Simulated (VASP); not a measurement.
# CSO in VASP: notebook

CSO is run at these levels: LDA; tasks: single point.

Everything below comes from runs of VASP 6.6.1. Logs are shortened: lines on timing, memory, paths and dates and some standing lists are left out, and cuts for length are marked.

**1. The cell of the first run**

The cell holds a disordered packing, 30 atoms: a = 9.073 Å, b = 9.073 Å, c = 9.073 Å, α = 90.00°, β = 90.00°, γ = 90.00°.

**2. Single point, LDA**

INCAR reads:

```
PREC     = Accurate       # precision mode
ENCUT    = 1000           # plane-wave cutoff, eV
EDIFF    = 1E-6           # SCF threshold, eV
ISMEAR   = -1             # smearing method
SIGMA    = 0.02           # smearing width, eV
LREAL    = Auto         
LASPH    = T              # aspherical terms in the spheres
NELM     = 120            # most SCF steps
ALGO     = Normal         # electronic algorithm
ISIF     = 2              # what is computed and relaxed
LWAVE    = F              # write WAVECAR
LCHARG   = F              # write CHGCAR
GGA      = CA             # functional
NBANDS   = 101            # bands
GGA_COMPAT= F
```

KPOINTS reads:

```
Automatic mesh
0
Gamma
  1 1 1
```

POSCAR reads:

```
CSO
1.0
    9.0734730000      0.0000000000      0.0000000000
    0.0000000000      9.0734730000      0.0000000000
    0.0000000000      0.0000000000      9.0734730000
O C S
10 10 10
Direct
    0.4391592944      0.9267454700      0.9109191155
    0.1175183968      0.4330425626      0.1280215415
    0.6371981269      0.3288707643      0.9133988716
    0.9499780294      0.8529699708      0.2422666602
    0.2731919740      0.1850008260      0.8971206505
    0.4047402797      0.4286781919      0.2222743155
    0.9297211773      0.8712099546      0.7395624586
    1.1230870473      0.5670375610      0.7758771090
    0.3444656748      0.9390671025      0.3236798082
    0.7499664131      0.1226542472      0.4391041887
    0.4143837757      0.8655450895      0.7963213204
    0.1609747447      0.5576585724      0.1144765626
    0.6295163936      0.2416274342      0.8190248651
    0.9363779448      0.7525894440      0.3207151220
    0.1931234049      0.1325622504      0.9815425692
    0.4660178082      0.4251404065      0.3322873171
    0.8685097757      0.7810901074      0.8070448879
    1.0933850798      0.4448792651      0.7499002863
    0.2330970732      0.9604921952      0.3890902635
    0.7572183220      0.1660444683      0.3187533594
    0.3770110960      0.8020853757      0.6448137334
    0.2509954017      0.6974947741      0.0841243480
    0.6523301497      0.1085582114      0.7133321497
    0.9324764619      0.6199059610      0.4189906114
    0.0734118016      0.0632172488      1.0877973627
    0.5280998797      0.4115623643      0.4865391675
    0.7562153984      0.6820100749      0.9034578050
    1.0071556944      0.3102119773      0.7081522147
    0.0997633431      0.9947018082      0.4950474862
    0.7498231383      0.2034391903      0.1466803285
```

Potentials or basis: VASP PAW LDA potentials, release 64 (O_h, C_h, S).

Started as:

```
$ cat potpaw_LDA.64/O_h/POTCAR potpaw_LDA.64/C_h/POTCAR potpaw_LDA.64/S/POTCAR > POTCAR
$ mpirun -np 1 vasp_gam > vasp.out
```

OUTCAR:

```text
PREC = Accurate
   ENCUT = 1000
   EDIFF = 1E-6
   ISMEAR = -1
   LREAL = Auto
   LASPH = T
   NELM = 120
   ISIF = 2
   GGA = CA

 ion  position               nearest neighbor table
   1  0.439  0.927  0.911-  11 1.20
   2  0.118  0.433  0.128-  12 1.20
   3  0.637  0.329  0.913-  13 1.17
   4  0.950  0.853  0.242-  14 1.16
   5  0.273  0.185  0.897-  15 1.16
   6  0.405  0.429  0.222-  16 1.14
   7  0.930  0.871  0.740-  17 1.16
   8  0.123  0.567  0.776-  18 1.16
   9  0.344  0.939  0.324-  19 1.19
  10  0.750  0.123  0.439-  20 1.16
  11  0.414  0.866  0.796-   1 1.20  21 1.53
  12  0.161  0.558  0.114-   2 1.20  22 1.53
  13  0.630  0.242  0.819-   3 1.17  23 1.56
  14  0.936  0.753  0.321-   4 1.16  24 1.50
  15  0.193  0.133  0.982-   5 1.16  25 1.58
  16  0.466  0.425  0.332-   6 1.14  26 1.51
  17  0.869  0.781  0.807-   7 1.16  27 1.62
  18  0.093  0.445  0.750-   8 1.16  28 1.50
  19  0.233  0.960  0.389-   9 1.19  29 1.58
  20  0.757  0.166  0.319-  10 1.16  30 1.60
  21  0.377  0.802  0.645-  11 1.53
  22  0.251  0.697  0.084-  12 1.53
  23  0.652  0.109  0.713-  13 1.56
  24  0.932  0.620  0.419-  14 1.50
  25  0.073  0.063  0.088-  15 1.58
  26  0.528  0.412  0.487-  16 1.51
  27  0.756  0.682  0.903-  17 1.62
  28  0.007  0.310  0.708-  18 1.50
  29  0.100  0.995  0.495-  19 1.58
  30  0.750  0.203  0.147-  20 1.60

  LATTYP: Found a simple cubic cell.
 ALAT       =     9.0734730000

  Lattice vectors:

 A1 = (   9.0734730000,   0.0000000000,   0.0000000000)
 A2 = (   0.0000000000,   9.0734730000,   0.0000000000)
 A3 = (   0.0000000000,   0.0000000000,   9.0734730000)

Analysis of symmetry for initial positions (statically):
=====================================================================
 Subroutine PRICEL returns:
 Original cell was already a primitive cell.

 Routine SETGRP: Setting up the symmetry group for a
 simple cubic supercell.

 Subroutine GETGRP returns: Found  1 space group operations
 (whereof  1 operations were pure point group operations)
 out of a pool of 48 trial point group operations.

The static configuration has the point symmetry C_1 .

Analysis of symmetry for dynamics (positions and initial velocities):
=====================================================================
 Subroutine PRICEL returns:
 Original cell was already a primitive cell.

 Routine SETGRP: Setting up the symmetry group for a
 simple cubic supercell.

 Subroutine GETGRP returns: Found  1 space group operations
 (whereof  1 operations were pure point group operations)
 out of a pool of 48 trial point group operations.

The dynamic configuration has the point symmetry C_1 .

 Subroutine INISYM returns: Found  1 space group operations
 (whereof  1 operations are pure point group operations),
 and found     1 'primitive' translations

----------------------------------------------------------------------------------------

                                     Primitive cell

  volume of cell :     747.0001

  direct lattice vectors                    reciprocal lattice vectors
     9.073473000  0.000000000  0.000000000     0.110211382  0.000000000  0.000000000
     0.000000000  9.073473000  0.000000000     0.000000000  0.110211382  0.000000000
     0.000000000  0.000000000  9.073473000     0.000000000  0.000000000  0.110211382

  length of vectors
     9.073473000  9.073473000  9.073473000     0.110211382  0.110211382  0.110211382

  position of ions in fractional coordinates (direct lattice)
     0.439159294  0.926745470  0.910919116
     0.117518397  0.433042563  0.128021541
     0.637198127  0.328870764  0.913398872
     0.949978029  0.852969971  0.242266660
     0.273191974  0.185000826  0.897120650
     0.404740280  0.428678192  0.222274316
[... 22 lines left out ...]
     0.099763343  0.994701808  0.495047486
     0.749823138  0.203439190  0.146680328

  ion indices of the primitive-cell ions
   primitive index   ion index
                 1           1
                 2           2
                 3           3
                 4           4
                 5           5
                 6           6
[... 22 lines left out ...]
                29          29
                30          30

----------------------------------------------------------------------------------------

 KPOINTS: Automatic mesh

Automatic generation of k-mesh.
 Grid dimensions read from file:
 generate k-points for:    1    1    1

 Generating k-lattice:

  Cartesian coordinates                     Fractional coordinates (reciprocal lattice)
     0.110211382  0.000000000  0.000000000     1.000000000  0.000000000  0.000000000
     0.000000000  0.110211382  0.000000000     0.000000000  1.000000000  0.000000000
     0.000000000  0.000000000  0.110211382     0.000000000  0.000000000  1.000000000

  Length of vectors
     0.110211382  0.110211382  0.110211382

  Shift w.r.t. Gamma in fractional coordinates (k-lattice)
     0.000000000  0.000000000  0.000000000

 Subroutine IBZKPT returns following result:
 ===========================================

 Found      1 irreducible k-points:

 Following reciprocal coordinates:
            Coordinates               Weight
  0.000000  0.000000  0.000000      1.000000
   k-points           NKPTS =      1   k-points in BZ     NKDIM =      1   number of bands    NBANDS=    101
   number of dos      NEDOS =    301   number of ions     NIONS =     30
   total plane-waves  NPLWV = 884736
   dimension x,y,z NGX =    96 NGY =   96 NGZ =   96
   dimension x,y,z NGXF=   192 NGYF=  192 NGZF=  192
   ions per type =              10  10  10
   NGX,Y,Z   is equivalent  to a cutoff of  17.59, 17.59, 17.59 a.u.
   NGXF,Y,Z  is equivalent  to a cutoff of  35.18, 35.18, 35.18 a.u.
 SYSTEM =  unknown system
   PREC   = accura    normal or accurate (medium, high low for compatibility)
   ISTART =      0    job   : 0-new  1-cont  2-samecut
   ICHARG =      2    charge: 1-file 2-atom 10-const
   ISPIN  =      1    spin polarized calculation?
   LNONCOLLINEAR =      F non collinear calculations
   LSORBIT =      F    spin-orbit coupling
   LASPH  =      T    aspherical Exc in radial PAW
   ENCUT  = 1000.0 eV  73.50 Ry    8.57 a.u.  23.40 23.40 23.40*2*pi/ulx,y,z
   NELM   =    120;   NELMIN=  2; NELMDL= -5     # of ELM steps
   EDIFF  = 0.1E-05   stopping-criterion for ELM
   LREAL  =      T    real-space projection
   EDIFFG = 0.1E-04   stopping-criterion for IOM
   NSW    =      0    number of steps for IOM
[... 5 lines left out ...]
   TEBEG  =    0.0;   TEEND  =   0.0 temperature during run
   PSTRESS=    0.0 pullay stress
   NELECT =     160.0000    total number of electrons
   NUPDOWN=      -1.0000    fix difference up-down
   EMIN   =  10.00;   EMAX   =-10.00  energy-range for DOS
   EFERMI =   0.00;   METHOD = LEGACY
   ISMEAR =    -1;   SIGMA  =   0.02  broadening in eV -4-tet -1-fermi 0-gaus
   EFERMI_NEDOS =   21; number of points for ismear=-14 and -15
   IALGO  =     38    algorithm
   IMIX   =      4    mixing-type and parameters
     AMIX     =   0.40;   BMIX     =  1.00
     AMIX_MAG =   1.60;   BMIX_MAG =  1.00
  volume/ion in A,a.u.               =      24.90       168.03
  Fermi-wavevector in a.u.,A,eV,Ry     =   0.979508  1.851002 13.053915  0.959436
  Thomas-Fermi vector in A             =   2.110366
   LORBIT       =      0    0 simple, 1 ext, 2 COOP (PROOUT), +10 PAW based schemes
   GGA     = CA    functional components
   LHFCALC =     F    Hartree Fock is set to
   AEXX    =    0.0000 exact exchange contribution
   IVDW    =     0    specifies the selected vdW correction
   LEPSILON=     F    determine dielectric tensor
   LRPA    =     F    only Hartree local field effects (RPA)
 non-spin polarized calculation
  energy-cutoff  :     1000.00
  volume of cell :      747.00
 maximum number of plane-waves:     26858
 NGX is ok and might be reduce to    96
   NGX = 47   NGY = 47   NGZ = 47

 number of electron     159.9999998 magnetization

 Free energy of the ion-electron system (eV)
  ---------------------------------------------------
  ext. energy  EPLUGINS =         0.00000000
  ---------------------------------------------------
  free energy    TOTEN  =      -213.48836505 eV

  energy without entropy =     -213.48836505  energy(sigma->0) =     -213.48836505

 E-fermi :  -1.4226     XC(G=0):  -7.1615

 val. band max:       -1.9042020352   @ k =   0.0000   0.0000   0.0000
 cond. band min:       1.8498607619   @ k =   0.0000   0.0000   0.0000
 fundamental gap:      3.7540627971
 Fermi energy:        -1.4226006509

 k-point     1 :       0.0000    0.0000    0.0000
  band No.  band energies     occupation
      1     -23.8432      2.00000
      2     -23.8354      2.00000
      3     -23.7076      2.00000
      4     -23.6736      2.00000
      5     -23.6075      2.00000
      6     -23.5414      2.00000
[... 84 lines left out ...]
     91       2.5598      0.00000
     92       2.6729      0.00000
 [bands above 92 left out]

------------------------ aborting loop because EDIFF is reached ----------------------------------------

  FORCE on cell =-STRESS in cart. coord.  units (eV):
  Direction    XX          YY          ZZ          XY          YZ          ZX
  --------------------------------------------------------------------------------------
  -------------------------------------------------------------------------------------
  Total       -3.7709673      1.3724811      0.5567474      0.3351134     -1.6530854      6.9205925
  in kB       -8.0880289      2.9437186      1.1941204      0.7187565     -3.5455630     14.8433937
  external PRESSURE =      -1.3167300 kB  Pullay stress =       0.0000000 kB

 VOLUME and BASIS-vectors are now :
 -----------------------------------------------------------------------------
  energy-cutoff  :     1000.00
  volume of cell :      747.00
      direct lattice vectors                 reciprocal lattice vectors
     9.073473000  0.000000000  0.000000000     0.110211382  0.000000000  0.000000000
     0.000000000  9.073473000  0.000000000     0.000000000  0.110211382  0.000000000
     0.000000000  0.000000000  9.073473000     0.000000000  0.000000000  0.110211382

 POSITION                                       TOTAL-FORCE (eV/Angst)
 -----------------------------------------------------------------------------------
      3.98470      8.40880      8.26520        -0.503232     -1.755604     -2.360320
      1.06630      3.92920      1.16160         0.205171      3.282339     -0.157978
      5.78160      2.98400      8.28770        -0.695258      0.566418     -0.648633
      8.61960      7.73940      2.19820        -0.664236      0.014833     -0.148620
      2.47880      1.67860      8.14000         0.460632      0.198063     -0.142387
      3.67240      3.88960      2.01680        -0.461098      0.127868     -2.009353
[... 22 lines left out ...]
      0.90520      9.02540      4.49180         1.035821     -0.183938     -0.930520
      6.80350      1.84590      1.33090         0.227420     -0.099986      2.474215
 -----------------------------------------------------------------------------------
    total drift:                                0.036589     -0.000134      0.017509

  FREE ENERGIE OF THE ION-ELECTRON SYSTEM (eV)
  ---------------------------------------------------
  free  energy   TOTEN  =      -213.4883650474 eV

  energy  without entropy=     -213.4883650473  energy(sigma->0) =     -213.48836505
```

Wall time 4.1 min (1 thread of Intel Xeon 6975P-C (Granite Rapids), shared host); peak memory 1 GiB.

Results:

```yaml
Free_energy: -213.4884 eV
Pressure: -0.1 GPa
Largest_force: 4.094 eV/Å
```

Forces in eV/Å, atoms in the order of the input:
```
O   -0.503 -1.756 -2.360
O    0.205  3.282 -0.158
O   -0.695  0.566 -0.649
O   -0.664  0.015 -0.149
O    0.461  0.198 -0.142
O   -0.461  0.128 -2.009
O    0.307 -0.556  0.100
O    1.161  0.113  0.274
O   -2.137  0.204  0.900
O    0.530  0.223 -0.051
C    0.529  1.981  3.038
C   -0.224 -4.087 -0.081
C    1.016 -0.984  0.553
C    0.430  1.694 -1.509
C   -1.444 -0.534  0.918
C   -0.421 -0.244  0.215
C   -2.226 -0.520  1.411
C   -0.417  2.835  0.358
C    1.260  0.371  0.080
C   -0.567 -0.263 -2.480
S    0.101 -0.569 -0.381
S   -0.212  0.918  0.097
S   -0.469  0.682  0.210
S   -0.271 -2.175  1.696
S    1.402  0.629 -1.087
S    1.107  0.012  1.855
S    1.925  1.042 -1.474
S   -0.986 -2.924 -0.719
S    1.036 -0.184 -0.931
S    0.227 -0.100  2.474
```

Stress tensor (GPa, compression positive):
```
-0.81  0.07  1.48
 0.07  0.29 -0.35
 1.48 -0.35  0.12
```

Caveat: the k points lie up to 0.69 Å⁻¹ apart.

**3. Single point, LDA**

INCAR reads:

```
SYSTEM = CSO
ALGO = Normal ; EDIFF = 1E-6
ENCUT = 1000 ; GGA_COMPAT = .FALSE.
ISIF = 2 ; ISMEAR = -1
LASPH = .TRUE. ; LCHARG = .FALSE.
LREAL = Auto ; LWAVE = .FALSE.
NBANDS = 101 ; NELM = 120
PREC = Accurate ; SIGMA = 0.02
```

KPOINTS reads:

```
k-points
0
G
  1 1 1
  0 0 0
```

POSCAR reads:

```
CSO
1.0
    9.0734730000      0.0000000000      0.0000000000
    0.0000000000      9.0734730000      0.0000000000
    0.0000000000      0.0000000000      9.0734730000
O C S
10 10 10
Direct
    0.4108459903      0.8469854928      0.9533504977
    0.0785476520      0.4395450342      0.1729767642
    0.7023330537      0.2981989366      0.8800929920
    0.9239020164      0.7838453919      0.2343645041
    0.2789890927      0.1725248976      0.9202099350
    0.5356052748      0.4775018342      0.2623361529
    0.9360473107      0.7817844391      0.8243370537
    1.2448926668      0.4836957139      0.7963654050
    0.3271184033      0.9244640944      0.3448734569
    0.8055460131      0.0841023057      0.4884899090
    0.3885392065      0.8091719676      0.8322943155
    0.1362653529      0.5529084618      0.1322536585
    0.6250528326      0.2282257301      0.8135804228
    0.9322670603      0.7214657497      0.3459204651
    0.1868854407      0.1141569496      0.9922771578
    0.5810013431      0.4734680976      0.3841748358
    0.8159940521      0.7453154928      0.8425439741
    1.1386819578      0.4189685691      0.7737610505
    0.2638680911      0.9626854017      0.4457609561
    0.8079706635      0.1281978797      0.3697591870
    0.3705196456      0.7798998245      0.6609817432
    0.2034281691      0.6985307610      0.0767181431
    0.5329712228      0.1153251903      0.7336771708
    0.8956217757      0.6105600358      0.4684314374
    0.0747674016      0.0486583252      1.1014305107
    0.6316985789      0.4819323318      0.5492384228
    0.6764444001      0.6641117464      0.8755853464
    1.0027582603      0.3221478700      0.7327293529
    0.1474958927      1.0069242505      0.5697377399
    0.7898519123      0.2269803415      0.2259774179
```

Potentials or basis: VASP PAW LDA potentials, release 64 (O_h, C_h, S).

Started as:

```
$ cat potpaw_LDA.64/O_h/POTCAR potpaw_LDA.64/C_h/POTCAR potpaw_LDA.64/S/POTCAR > POTCAR
$ mpirun -np 1 vasp_gam > vasp.out
```

Wall time 7.6 min (1 thread of Intel Xeon Platinum 8488C (Sapphire Rapids), shared host); peak memory 1 GiB.

It converged, with:

```
Free energy   : -212.9887 eV
Pressure      : 1.0 GPa
Largest force : 5.266 eV/Å
```

Forces on the atoms (eV/Å):
```
O   -0.138 -0.044 -0.450
O    1.669  3.062 -1.102
O    2.958  3.445  2.667
O    0.542  1.189 -0.385
O   -1.512 -0.926  0.741
O    0.810 -0.168  1.696
O    1.412  1.356 -0.507
O    1.043  0.843  0.447
O    2.026 -0.757 -1.949
O    0.409 -1.271  1.105
C    0.425  0.446 -1.814
C   -1.848 -3.224  1.025
C   -1.514 -2.152 -1.311
C   -1.067 -0.578 -0.704
C    1.738  1.237 -0.484
C   -0.829  0.270 -0.828
C    1.764 -0.292 -0.026
C   -1.155 -1.275 -0.743
C   -3.662  1.336  2.680
C   -0.890  2.647 -2.011
S    0.462 -0.569  2.345
S   -0.119 -0.365  0.347
S   -1.331 -1.298 -1.453
S    1.093 -0.029  1.082
S   -0.201 -0.318 -0.203
S   -0.817 -0.507 -0.643
S   -2.773 -1.229  0.533
S    0.074  0.390  0.206
S    1.036  0.096 -1.263
S    0.395 -1.314  1.005
```

Stress tensor (GPa, compression positive):
```
 2.64  1.03 -0.18
 1.03  0.75  0.14
-0.18  0.14 -0.31
```

Levels at points of the mesh, in eV from the Fermi level:
| k point | band 78 | band 79 | band 80 | band 81 | band 82 | band 83 |
| --- | --- | --- | --- | --- | --- | --- |
| (0.00, 0.00, 0.00) | -0.80 | -0.68 | -0.56 | 3.05 | 3.17 | 3.22 |

Caveat: the k points lie up to 0.69 Å⁻¹ apart.
